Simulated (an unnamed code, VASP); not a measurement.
## One calculation of BiC, two programs

Contents of INCAR:

```
  ALGO = Normal
  EDIFF = 1E-7
  EDIFFG = -0.04
  ENCUT = 600
  GGA = PE
  GGA_COMPAT = False
  IBRION = 2
  ISIF = 3
  ISMEAR = 0
  LASPH = True
  LCHARG = False
  LREAL = False
  LWAVE = False
  NELM = 120
  NELMIN = 4
  NSW = 90
  PREC = Accurate
  SIGMA = 0.1
```

File KPOINTS:

```
k-points
0
Gamma
  6 6 6
```

The input POSCAR:

```
BiC
1.0
    0.0000000000      2.6899353926      2.6899353926
    2.6899353926      0.0000000000      2.6899353926
    2.6899353926      2.6899353926      0.0000000000
Bi C
1 1
Direct
    0.0000000000      0.0000000000      0.0000000000
    0.5000000000      0.5000000000      0.5000000000
```

Input for the unnamed code:

```yaml
crystal:
  lattice:
    - [0.0, 2.6899353926, 2.6899353926]
    - [2.6899353926, 0.0, 2.6899353926]
    - [2.6899353926, 2.6899353926, 0.0]
  atoms:
    - { symbol: Bi, position: [0.0, 0.0, 0.0] }
    - { symbol: C, position: [0.5, 0.5, 0.5] }
basis:
  ecutwfc: 420
kpoints:
  mp_grid: { grid: [6, 6, 6] }
hamiltonian:
  xc: pbe
scf:
  occupations: { method: gaussian, width: 0.1 }
  lower_state_search: "off"
output:
  forces: true
  stress: true
  eigenvalues: true
relax:
  adjacent_minimum: "off"
  f_tol: 0.04
  max_steps: 70
  cell: { stress_tol: 0.4 }
```

Alike in both runs: task relaxation of cell and atoms; functional PBE; k mesh 6 × 6 × 6; occupations gaussian, width 0.1 eV; no spin polarisation.

|  | VASP | unnamed code |
| --- | --- | --- |
| version | VASP 6.6.1 | unnamed code |
| potentials or method | VASP PAW PBE potentials, release 64 (Bi_d, C) | scalar-relativistic, plane waves, PAW |
| plane-wave cutoff (eV) | 600 | 420 |
| valence electrons in the cell | 19 | 19 |

The unnamed code gave:

- gap on the k mesh at the Fermi level, each at its own relaxed structure (eV): none
- relaxed volume (Å³/atom): 16.98
- relaxed length of the cell vector where the two differ most in proportion (Å): 3.635

**Question.** Which values does VASP return?

**Answer.** gap on the k mesh at the Fermi level, each at its own relaxed structure (eV): none; relaxed volume (Å³/atom): 17.01; relaxed length of the cell vector where the two differ most in proportion (Å): 3.637.

A gap of «none» marks a metal or a gap that the smearing closes.

Neither program's run includes spin-orbit coupling.

Run times:

|  | unnamed code | VASP |
| --- | --- | --- |
| wall time | 4.8 s | not given |
| run on | 1 thread | 1 core |
| processor | Intel Xeon 6975P-C (Granite Rapids) | Intel Xeon 8259CL |
| launch command | `dft run input.yaml --threads 1 --pin off --max-ram 2560MiB --backend cpu --events-out ev --progress --plain --runs-dir out` | `mpirun -np 1 vasp_std > vasp.out` |

Each run was timed once on a shared host, so it is rough. The unnamed code's time covers its whole relaxation, of 6 steps. The unnamed code was a development build.
